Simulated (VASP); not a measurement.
# HgPt (Cm) in VASP: notebook, part 2 of 2

VASP 6.6.1. The steps go on from the part before.

## Step 3: Single point, LDA (shortest bond scaled by 0.76)

INCAR reads:

```
SYSTEM = HgPt
  PREC = Accurate
  ENCUT = 520
  EDIFF = 1E-6
  ISMEAR = -1
  SIGMA = 0.05
  LREAL = .False.
  LASPH = .True.
  NELM = 100
  ALGO = Normal
  ISIF = 2
  LWAVE = .False.
  LCHARG = .False.
  GGA = CA
  NBANDS = 18
```

KPOINTS reads:

```
regular mesh
0
Gamma
  10 10 8
  0 0 0
```

POSCAR reads:

```
HgPt
1.0
    2.9710000000      0.0000000000      0.0000000000
    0.0000000000      2.9710000000      0.0000000000
    0.0000000000      0.0000000000      3.8250000000
Hg Pt
1 1
Direct
   -0.0600000000     -0.0600000000     -0.0600000000
    0.5600000000      0.5600000000      0.5600000000
```

Potentials or basis: VASP PAW LDA potentials, release 64 (Hg, Pt).

Command:

```sh
$ cat potpaw_LDA.64/Hg/POTCAR potpaw_LDA.64/Pt/POTCAR > POTCAR
$ mpirun -np 1 vasp_std > vasp.out
```

OUTCAR:

```text
SYSTEM = HgPt
   PREC = Accurate
   ENCUT = 520
   EDIFF = 1E-6
   ISMEAR = -1
   LREAL = .False.
   LASPH = .True.
   NELM = 100
   ISIF = 2
   GGA = CA

 ion  position               nearest neighbor table
   1  0.940  0.940  0.940-   2 2.16   2 2.60   2 2.60   2 2.86   2 2.98   2 3.21   2 3.21   2 3.52

   2  0.560  0.560  0.560-   1 2.16   1 2.60   1 2.60   1 2.86   1 2.98   1 3.21   1 3.21   1 3.52

  LATTYP: Found a simple tetragonal cell.
 ALAT       =     2.9710000000
 C/A-ratio  =     1.2874453046

  Lattice vectors:

 A1 = (   2.9710000000,   0.0000000000,   0.0000000000)
 A2 = (   0.0000000000,   2.9710000000,   0.0000000000)
 A3 = (   0.0000000000,   0.0000000000,   3.8250000000)

Analysis of symmetry for initial positions (statically):
=====================================================================
 Subroutine PRICEL returns:
 Original cell was already a primitive cell.

 Routine SETGRP: Setting up the symmetry group for a
 simple tetragonal supercell.

 Subroutine GETGRP returns: Found  2 space group operations
 (whereof  2 operations were pure point group operations)
[... 160 lines left out ...]
  free energy    TOTEN  =        -5.65002694 eV

  energy without entropy =       -5.64563840  energy(sigma->0) =       -5.64783267

 E-fermi :   7.4988     XC(G=0): -12.8892

 val. band max:        7.4895866386   @ k =  -0.2000  -0.1000   0.3750
 cond. band min:       7.5044122677   @ k =   0.5000   0.5000   0.0000
 fundamental gap:      0.0148256291
 Fermi energy:         7.4987796420

 k-point     1 :       0.0000    0.0000    0.0000
  band No.  band energies     occupation
      1      -3.4604      2.00000
      2      -2.1318      2.00000
      3      -1.8065      2.00000
      4      -1.0306      2.00000
      5      -0.1186      2.00000
      6       0.6759      2.00000
[... 481 lines left out ...]
      5      -0.1674      2.00000
      6       0.9084      2.00000
[... 10 lines left out ...]
     17      20.8058      0.00000
     18      22.2490      0.00000

 [... further k-points ...]

------------------------ aborting loop because EDIFF is reached ----------------------------------------

  FORCE on cell =-STRESS in cart. coord.  units (eV):
  Direction    XX          YY          ZZ          XY          YZ          ZX
  --------------------------------------------------------------------------------------
  -------------------------------------------------------------------------------------
  Total        9.5080053      9.5080053     13.2157674      5.2081234      8.3984342      8.3984343
  in kB      451.1939362    451.1939362    627.1424895    247.1468633    398.5402282    398.5402296
  external PRESSURE =     509.8434540 kB  Pullay stress =       0.0000000 kB

 VOLUME and BASIS-vectors are now :
 -----------------------------------------------------------------------------
  energy-cutoff  :      520.00
  volume of cell :       33.76
      direct lattice vectors                 reciprocal lattice vectors
     2.971000000  0.000000000  0.000000000     0.336587008  0.000000000  0.000000000
     0.000000000  2.971000000  0.000000000     0.000000000  0.336587008  0.000000000
     0.000000000  0.000000000  3.825000000     0.000000000  0.000000000  0.261437908

 POSITION                                       TOTAL-FORCE (eV/Angst)
 -----------------------------------------------------------------------------------
      2.79274      2.79274      3.59550         6.086647      6.086647     10.297871
      1.66376      1.66376      2.14200        -6.086647     -6.086647    -10.297871
 -----------------------------------------------------------------------------------
    total drift:                                0.000176      0.000176      0.000411

  FREE ENERGIE OF THE ION-ELECTRON SYSTEM (eV)
  ---------------------------------------------------
  free  energy   TOTEN  =        -5.6500269433 eV

  energy  without entropy=       -5.6456383989  energy(sigma->0) =       -5.64783267
```

stdout:

```text
POSCAR found type information on POSCAR HgPt
 POSCAR found :  2 types and       2 ions
 scaLAPACK will be used
 LDA part: xc-table for (Slater(with rela. corr.)+CA(PZ))
 , standard interpolation
 POSCAR, INCAR and KPOINTS ok, starting setup
 FFT: planning ... GRIDC
 FFT: planning ... GRID_SOFT
 FFT: planning ... GRID
 WAVECAR not read
 entering main loop
```

Run time: 2.1 min. Hardware: 1 thread of Oxide Virtual Turin-like, shared host; peak memory 0.22 GiB.

What came out:

```yaml
Free_energy: -5.6500 eV
Pressure: 51.0 GPa
Largest_force: 13.422 eV/Å
Band_gap_on_the_k_mesh: zero (bands 11 and 12 overlap by 3.27 eV)
```

Forces on the atoms (eV/Å):
```
Hg    6.087   6.087  10.298
Pt   -6.087  -6.087 -10.298
```

Stress tensor (GPa, compression positive):
```
45.12 24.71 39.85
24.71 45.12 39.85
39.85 39.85 62.71
```

Caveat: the cell differs from its parent crystal (shortest bond scaled by 0.76); the stress differs along the axes, from 45 to 63 GPa; spin-orbit coupling is left out, which moves the levels of the heavy elements; forces of over 1 eV/Å act on the atoms, so gaps and moduli don't describe the material at rest.

## Step 4: Single point, LDA (shortest bond scaled by 0.58)

INCAR reads:

```
SYSTEM = HgPt
PREC = Accurate
ENCUT = 520
EDIFF = 1E-6
ISMEAR = -1
SIGMA = 0.05
LREAL = .False.
LASPH = .True.
NELM = 80
ALGO = Normal
ISIF = 2
LWAVE = .False.
LCHARG = .False.
NBANDS = 18
```

KPOINTS is that of step 3.

POSCAR reads:

```
HgPt
1.0
    2.9710000000      0.0000000000      0.0000000000
    0.0000000000      2.9710000000      0.0000000000
    0.0000000000      0.0000000000      3.8250000000
Hg Pt
1 1
Direct
   -0.1050000000     -0.1050000000     -0.1050000000
    0.6050000000      0.6050000000      0.6050000000
```

Command:

```sh
$ cat potpaw_LDA.64/Hg/POTCAR potpaw_LDA.64/Pt/POTCAR > POTCAR
$ mpirun -np 1 vasp_std > vasp.out
```

Wall time 2.7 min (1 thread of Oxide Virtual Turin-like, shared host); peak memory 0.22 GiB.

It converged, with:

```
Free energy            : 13.3793 eV
Pressure               : 217.3 GPa
Largest force          : 74.869 eV/Å
Band gap on the k mesh : zero (bands 11 and 12 overlap by 3.16 eV)
```

Forces in eV/Å, atoms in the order of the input:
```
Hg   37.735  37.735  52.512
Pt  -37.735 -37.735 -52.512
```

Stress tensor (GPa, compression positive):
```
189.56 143.38 199.45
143.38 189.56 199.45
199.45 199.45 272.68
```

Levels at points of the mesh, in eV from the Fermi level:
| k point | band 8 | band 9 | band 10 | band 11 | band 12 | band 13 | band 14 | band 15 |
| --- | --- | --- | --- | --- | --- | --- | --- | --- |
| (0.00, 0.00, 0.00) | -3.90 | -1.99 | -1.35 | -0.55 | 4.15 | 5.78 | 11.53 | 11.65 |
| (0.50, 0.00, 0.00) | -3.67 | -3.14 | -1.70 | -0.92 | 0.57 | 6.42 | 7.65 | 12.01 |
| (0.50, 0.50, 0.00) | -3.68 | -2.51 | -0.88 | -0.17 | 1.68 | 3.00 | 5.22 | 9.71 |
| (0.00, 0.00, 0.50) | -3.44 | -2.92 | -0.89 | -0.83 | -0.41 | 10.55 | 11.07 | 12.43 |
| (0.50, 0.00, 0.50) | -3.32 | -2.03 | -1.82 | -0.99 | 0.28 | 1.58 | 3.50 | 13.95 |
| (0.50, 0.50, 0.50) | -4.35 | -1.58 | -1.04 | 2.49 | 2.80 | 2.99 | 4.40 | 5.66 |

Caveat: the cell differs from its parent crystal (shortest bond scaled by 0.58); atoms lie so close that the PAW spheres overlap strongly, which falsifies energies and pressures; the stress differs along the axes, from 190 to 273 GPa; spin-orbit coupling is left out, which moves the levels of the heavy elements; forces of over 1 eV/Å act on the atoms, so gaps and moduli don't describe the material at rest.

## Step 5: The runs side by side

```csv
cell,gap on the mesh (eV),pressure (GPa),largest force (eV/Å)
"as given, shortest bond scaled by 1.1",none,7.3,2.46
"as given, shortest bond scaled by 0.76",none,51.0,13.42
"as given, shortest bond scaled by 0.58",none,217.3,74.87
```

Alike in all rows: task single point; level LDA; potentials or basis VASP PAW LDA potentials, release 64 (Hg, Pt); no spin polarisation; k mesh 10 × 10 × 8; cutoff (eV) 520; smearing fermi-dirac 0.05 eV.

Caveats: spin-orbit coupling is left out, which moves the levels of the heavy elements; forces of over 1 eV/Å act on the atoms, so gaps and moduli don't describe the material at rest; the cell stands under pressure (at least some runs); the stress differs along the axes, from 45 to 63 GPa (at least some runs); atoms lie so close that the PAW spheres overlap strongly, which falsifies energies and pressures (at least some runs); the stress differs along the axes, from 190 to 273 GPa (at least some runs).

Absolute energies hang on the potentials; compare differences alone.

The gap in the log of VASP goes by the Fermi energy; the results here count the filled bands.